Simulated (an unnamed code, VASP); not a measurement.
**One calculation of BeFe2N2, two programs**

```xyz
5
Lattice="3.2362 0.0000 0.0000 0.0000 3.2362 0.0000 0.0000 0.0000 4.3244" Properties=species:S:1:pos:R:3 pbc="T T T"
Be    0.0000    0.0000    0.0000
Fe    1.6181    1.6181    2.1622
Fe    0.0000    0.0000    2.1622
N     1.6181    0.0000    3.2345
N     0.0000    1.6181    1.0899
```

Change from the starting cell: ordered mixture with vacancies on the cation sites of antifluorite (P-4m2, No. 115).

Alike in both runs: functional PBE; k mesh 12 × 12 × 10; occupations gaussian, width 0.1 eV; no spin polarisation.

The unnamed code relaxed the structure, and its values are those at the end. VASP's run is a single point on that final structure, the one shown.

|  | VASP | unnamed code |
| --- | --- | --- |
| version | VASP 6.6.1 | unnamed code |
| potentials or method | VASP PAW PBE potentials, release 64 (Be, Fe, N) | scalar-relativistic, plane waves, PAW |
| plane-wave cutoff (eV) | 520 | 420 |
| valence electrons in the cell | 28 | 44 |

The unnamed code gave:

- gap on the k mesh at the Fermi level (eV): none
- pressure (GPa): 0.0
- rms of the force components (eV/Å): 0.001

Which values does VASP return?

gap on the k mesh at the Fermi level (eV): none; pressure (GPa): 1.1; rms of the force components (eV/Å): 0.049.

A gap of «none» marks a metal or a gap that the smearing closes. VASP's potentials hold 28 valence electrons a cell and the unnamed code's 44, so a difference there can come from the potentials and not from the codes.

How long it took:

- unnamed code: 5.4 min of wall time on 1 thread of an Intel Xeon at 2.5 GHz (Skylake/Cascade Lake), started by `dft run input.yaml --threads 1 --pin off --max-ram 2560MiB --backend cpu --events-out ev --progress --plain --runs-dir out`.

Each time is that of a single run on a shared host, so it is rough. The unnamed code's time covers its whole relaxation, of 6 steps. The unnamed code was a development build. These times show the scale of the cost.
